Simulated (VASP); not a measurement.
The system is GaAs2.

```
CELL_PARAMETERS angstrom
-2.59897 2.59897 2.85060
2.59897 -2.59897 2.85060
2.59897 2.59897 -2.85060
ATOMIC_POSITIONS crystal
Ga 0.50000 0.50000 0.00000
As 0.50000 0.00000 0.50000
As 0.00000 0.50000 0.50000
```

The cell was generated, and may not be a known phase.

```yaml
Program: VASP 6.6.1
Task: relaxation of cell and atoms
Functional: PBE
Potentials_or_basis: VASP PAW PBE potentials, release 64 (Ga_d, As)
Cutoff: 500 eV
k_mesh: 5 × 5 × 5
Occupations: gaussian, width 0.2 eV
Spin: no spin polarisation
```

At the start: pressure -2.8 GPa; volume 25.67 Å³/atom.

Task: Where does the relaxation end?

Result: Over 5 steps the energy falls by 54.8 meV/atom and the volume is 24.09 Å³/atom (-6.2 %); space group I4/mmm (No. 139, to 0.1 Å) before and after.

Step by step:
| step | energy change (eV) | largest force (eV/Å) | pressure (GPa) | volume (Å³) |
| --- | --- | --- | --- | --- |
| 1 | 0.0000 | 0.0000 | -2.79 | 77.02 |
| 2 | -0.1570 | 0.0000 | 0.09 | 72.05 |
| 3 | -0.1602 | 0.0000 | 0.63 | 71.43 |
| 4 | -0.1602 | 0.0000 | 0.73 | 71.32 |
| 5 | -0.1644 | 0.0000 | 0.16 | 72.27 |

Final structure:
```yaml
crystal:
  lattice:
    - [-2.61459, 2.61459, 2.64314]
    - [2.61459, -2.61459, 2.64314]
    - [2.61459, 2.61459, -2.64314]
  atoms:
    - { symbol: Ga, position: [0.50000, 0.50000, 0.00000] }
    - { symbol: As, position: [0.50000, 0.00000, 0.50000] }
    - { symbol: As, position: [0.00000, 0.50000, 0.50000] }
```

Caveat: an odd number of electrons without spin polarisation forces a metal; a magnetic or distorted state may lie lower.

Time and hardware: the PBE cell relaxation behind this (3 atoms in its input) took 77 s of wall time on one MPI rank of Intel Xeon 8481C. Launch command: `mpirun -np 1 vasp_std > vasp.out`. The host was shared with other jobs.
